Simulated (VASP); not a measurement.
A run of VASP 6.6.1 is set up as follows.

File INCAR:

```
ALGO = Normal ; EDIFF = 1E-6
ENCUT = 500 ; GGA = CA
GGA_COMPAT = False ; ISIF = 2
ISMEAR = 0 ; LASPH = True
LCHARG = False ; LREAL = False
LWAVE = False ; NBANDS = 15
NELM = 120 ; PREC = Accurate
SIGMA = 0.02
```

KPOINTS

```
k-points
0
Gamma
  6 6 6
```

POSCAR

```
KCl
1.0
    0.0000000000      3.0382222732      3.0382222732
    3.0382222732      0.0000000000      3.0382222732
    3.0382222732      3.0382222732      0.0000000000
K Cl
1 1
Direct
    0.0000000000      0.0000000000      0.0000000000
    0.5000000000      0.5000000000      0.5000000000
```

Potentials or basis: VASP PAW LDA potentials, release 64 (K_sv, Cl).

Command:

```console
$ cat potpaw_LDA.64/K_sv/POTCAR potpaw_LDA.64/Cl/POTCAR > POTCAR
$ mpirun -np 1 vasp_std > vasp.out
```

(1) Predict the band gap on the k mesh.

(2) What does it give for the pressure?

Answers

(1) 5.12 eV.

(2) 0.1 GPa.

The LDA single point behind this (2 atoms in its input) took 7.4 s on one MPI rank of Intel Xeon 8481C. The host was shared with other jobs, which can slow a run.
